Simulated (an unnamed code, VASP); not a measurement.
## Ga4As3P in VASP and in the unnamed code

```
Ga P As
1.0
     4.01887    0.00000    0.00000
     0.00000    4.01887    0.00000
     0.00000    0.00000   11.37135
Ga P As
4 1 3
Cartesian
  2.0094 4.0189 7.0291
  0.0000 2.0094 9.9226
  2.0094 4.0189 1.4488
  4.0189 2.0094 4.3422
  0.0000 0.0000 5.6857
  0.0000 0.0000 0.0000
  2.0094 2.0094 2.8948
  2.0094 2.0094 8.4765
```

Alike in both runs: task single point; functional PBE; k mesh 4 × 4 × 2; occupations gaussian, width 0.1 eV; no spin polarisation.

```csv
,VASP,unnamed code
version,VASP 6.6.1,unnamed code
potentials or method,"VASP PAW PBE potentials, release 64 (Ga_d, P, As)","scalar-relativistic, plane waves, PAW"
plane-wave cutoff (eV),520,420
valence electrons in the cell,72,102
```

|  | VASP | unnamed code | unnamed code less VASP |
| --- | --- | --- | --- |
| gap on the k mesh at the Fermi level (eV) | 0.47 | 0.47 | -0.001 |
| least direct gap on the mesh (eV) | 0.47 | 0.47 | -0.001 |
| pressure (GPa) | 0.2 | 0.0 | -0.15 |
| traceless stress, the component that is largest in VASP (GPa) | -0.66 | -0.66 | +0.001 |

VASP's potentials hold 72 valence electrons a cell and the unnamed code's 102, so a difference there can come from the potentials and not from the codes.

Time and hardware:

- unnamed code: 3.2 s of wall time on 1 thread of an AMD EPYC 9R45 (Zen 5), started by `dft run input.yaml --threads 1 --pin off --max-ram 2560MiB --backend cpu --events-out ev --progress --plain --runs-dir out`.

Each run was timed once on a shared host, so it is rough. A run may also have computed things that aren't shown. The unnamed code was a development build. These times show the scale of the cost.
